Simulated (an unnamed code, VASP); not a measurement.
**HgTe in VASP and in the unnamed code**

INCAR

```
PREC = Accurate
ENCUT = 500
EDIFF = 1E-6
ISMEAR = 0
SIGMA = 0.01
LREAL = F
LASPH = T
NELM = 120
ALGO = Normal
ISIF = 2
LWAVE = F
LCHARG = F
GGA = PS
IVDW = 13
NBANDS = 36
GGA_COMPAT = F
```

Contents of KPOINTS:

```
regular mesh
0
Gamma
  4 4 2
```

The input POSCAR:

```
HgTe
1.0
    4.4612316153      0.0000000000      0.0000000000
   -2.2306158077      3.8635393612      0.0000000000
    0.0000000000      0.0000000000      9.9883749497
Hg Te
3 3
Direct
    0.3161420000      0.3161420000      0.0000000000
    0.0000000000      0.6838580000      0.6666666667
    0.6838580000      0.0000000000      0.3333333333
    0.4855710000      0.4855710000      0.5000000000
    0.0000000000      0.5144290000      0.1666666667
    0.5144290000      0.0000000000      0.8333333333
```

Input for the unnamed code:

```yaml
crystal:
  lattice:
    - [4.461231615304931, 0.0, 0.0]
    - [-2.2306158076524656, 3.8635393612112336, 0.0]
    - [0.0, 0.0, 9.988374949703678]
  atoms:
    - { symbol: Hg, position: [0.316142, 0.316142, 0.0] }
    - { symbol: Hg, position: [0.0, 0.683858, 0.6666666666666666] }
    - { symbol: Hg, position: [0.683858, 0.0, 0.3333333333333333] }
    - { symbol: Te, position: [0.485571, 0.485571, 0.5] }
    - { symbol: Te, position: [0.0, 0.514429, 0.16666666666666666] }
    - { symbol: Te, position: [0.514429, 0.0, 0.8333333333333334] }
basis:
  ecutwfc: 420.0
kpoints:
  mp_grid:
    grid: [4, 4, 2]
hamiltonian:
  xc: pbesol
  dispersion: d4
scf:
  occupations:
    method: fixed
output:
  stress: true
```

Alike in both runs: task single point; functional PBEsol; dispersion D4; k mesh 4 × 4 × 2; no spin polarisation.

```csv
,VASP,unnamed code
version,VASP 6.6.1,unnamed code
potentials or method,"VASP PAW PBE potentials, release 64 (Hg, Te), cutoff 500 eV","plane waves, PAW"
occupations,"gaussian, width 0.01 eV",fixed
valence electrons in the cell,54,108
```

|  | VASP | unnamed code | unnamed code less VASP |
| --- | --- | --- | --- |
| pressure (GPa) | 4.2 | 3.9 | -0.32 |
| traceless stress, the component that is largest in VASP (GPa) | 0.47 | 0.43 | -0.042 |

VASP's potentials were made for PBE, not for PBEsol. VASP's potentials hold 54 valence electrons a cell and the unnamed code's 108, so a difference there can come from the potentials and not from the codes.

Spin-orbit coupling is off throughout.

Time and hardware:

|  | VASP | unnamed code |
| --- | --- | --- |
| wall time | not given | 10 s |
| run on | 1 core | 1 thread |
| processor | Intel Xeon (Emerald Rapids) | Arm Neoverse N1 |
| launch command | `mpirun -np 1 vasp_std > vasp.out` | not recorded |

Each time is that of a single run on a host shared with other jobs, which can slow it. A run may also have computed things that aren't shown. The unnamed code was a development build.
